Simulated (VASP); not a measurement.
Wanted: the native input for a VASP 6.6.1 run.

* Task: single point
* Functional: PBE
* Potentials or basis: VASP PAW PBE potentials, release 64 (Zn, Ni, C, N)
* Cutoff: 520 eV
* k mesh: 4 × 4 × 4
* Occupations: gaussian, width 0.02 eV
* Spin: no spin polarisation
* Dipole correction: no
* Further INCAR settings: ALGO = Normal; EDIFF = 1e-06; NBANDS = 51

The structure of ZnNiC6N6 lies in POSCAR:

```
ZnNiC6N6
1.0
    0.0000000000      5.1822160842      5.1822160842
    5.1822160842      0.0000000000      5.1822160842
    5.1822160842      5.1822160842      0.0000000000
Zn Ni C N
1 1 6 6
Direct
    0.5000000000      0.5000000000      0.5000000000
    0.0000000000      0.0000000000      0.0000000000
    0.8187452415      0.1812547585      0.1812547585
    0.1812547585      0.8187452415      0.1812547585
    0.1812547585      0.1812547585      0.8187452415
    0.1812547585      0.8187452415      0.8187452415
    0.8187452415      0.1812547585      0.8187452415
    0.8187452415      0.8187452415      0.1812547585
    0.7068278073      0.2931721927      0.2931721927
    0.2931721927      0.7068278073      0.2931721927
    0.2931721927      0.2931721927      0.7068278073
    0.2931721927      0.7068278073      0.7068278073
    0.7068278073      0.2931721927      0.7068278073
    0.7068278073      0.7068278073      0.2931721927
```

These files were run (other wordings do the same):

INCAR

```
SYSTEM = ZnNiC6N6
PREC = Accurate ; ENCUT = 520
EDIFF = 1E-6 ; ISMEAR = 0
SIGMA = 0.02 ; LREAL = .FALSE.
LASPH = .TRUE. ; NELM = 100
ALGO = Normal ; ISIF = 2
LWAVE = .FALSE. ; LCHARG = .FALSE.
GGA = PE ; NBANDS = 51
```

KPOINTS

```
regular mesh
0
G
  4 4 4
  0 0 0
```

Potentials or basis: VASP PAW PBE potentials, release 64 (Zn, Ni, C, N).

Launch:

```sh
$ cat potpaw_PBE.64/Zn/POTCAR potpaw_PBE.64/Ni/POTCAR potpaw_PBE.64/C/POTCAR potpaw_PBE.64/N/POTCAR > POTCAR
$ mpirun -np 1 vasp_std > vasp.out
```

Results of the run:

- Pressure: 0.5 GPa
- Largest force: 0.468 eV/Å
- Band gap on the k mesh: 3.12 eV (least direct gap 3.26 eV)

It took 3.6 min on 1 thread of Intel(R) Xeon(R) Platinum 8488C (Sapphire Rapids) (shared host), peak memory 0.46 GiB.
